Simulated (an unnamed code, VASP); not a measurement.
## TiSe: VASP beside the unnamed code

```
Ti Se
1.0
     3.43660    0.00000    0.00000
    -1.71830    2.97618    0.00000
     0.00000    0.00000    6.72339
Ti Se
2 2
Direct
  0.00000 0.00000 0.00000
  0.00000 0.00000 0.50000
  0.33333 0.66667 0.25000
  0.66667 0.33333 0.75000
```

Alike in both runs: functional r2SCAN; k mesh 10 × 10 × 5; occupations fermi-dirac, width 0.1 eV; no spin polarisation.

The unnamed code relaxed the structure, and its values are those at the end. VASP's run is a single point on that final structure, the one shown.

|  | VASP | unnamed code |
| --- | --- | --- |
| version | VASP 6.6.1 | unnamed code |
| potentials or method | VASP PAW PBE potentials, release 64 (Ti_sv, Se) | PAW plane waves |
| plane-wave cutoff (eV) | 520 | 500 |
| valence electrons in the cell | 36 | 56 |

|  | VASP | unnamed code | unnamed code less VASP |
| --- | --- | --- | --- |
| gap on the k mesh at the Fermi level (eV) | none | none | - |
| pressure (GPa) | 0.4 | 0.0 | -0.39 |

VASP's potentials were made for PBE, not for r2SCAN. A gap of «none» marks a metal or a gap that the smearing closes. VASP's potentials hold 36 valence electrons a cell and the unnamed code's 56, so a difference there can come from the potentials and not from the codes.

Run times:

|  | VASP | unnamed code |
| --- | --- | --- |
| wall time | not given | 42 s |
| run on | 1 core | 2 threads |
| processor | Intel Xeon 8259CL | Arm Neoverse V1 |
| launch command | `mpirun -np 1 vasp_std > vasp.out` | `dft run input.yaml --threads 2 --pin off --max-ram 5632MiB --backend cpu --events-out ev --progress --plain --runs-dir out` |

Each run was timed once on a shared host, so it is rough. The unnamed code's time covers its whole relaxation, of 6 steps. The unnamed code was a development build.
